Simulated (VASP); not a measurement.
BeS: single point with PBEsol-based screened hybrid with 25 % exact exchange

BeS:

```
S Be
1.0
     0.00000    2.41548    2.41548
     2.41548    0.00000    2.41548
     2.41548    2.41548    0.00000
S Be
1 1
Direct
  0.75000 0.75000 0.75000
  0.00000 0.00000 0.00000
```

```yaml
Program: VASP 6.6.1
Task: single point
Functional: PBEsol-based screened hybrid with 25 % exact exchange
Potentials_or_basis: VASP PAW PBE potentials, release 64 (S, Be)
Cutoff: 520 eV
k_mesh: 5 × 5 × 5
Occupations: fermi-dirac, width 0.05 eV
Spin: no spin polarisation
```

The pressure is 0.0 GPa and the band gap on the k mesh is 4.23 eV (least direct gap 6.82 eV).

Levels at points of the mesh, in eV from the valence-band top:
```csv
k point,band 1,band 2,band 3,band 4,band 5,band 6,band 7,band 8
"(0.00, 0.00, 0.00)",-15.19,0.00,0.00,0.00,6.82,6.82,6.82,7.04
```

It took 2.5 min on 1 thread of AMD EPYC 7R13 Processor (Zen 3), on a shared host, peak memory 0.22 GiB.

Caveat: the k points lie up to 0.45 Å⁻¹ apart; the PAW data sets were made with another functional, which shifts forces and pressure a little; an odd mesh through Γ misses points on the zone boundary, where band edges can lie.
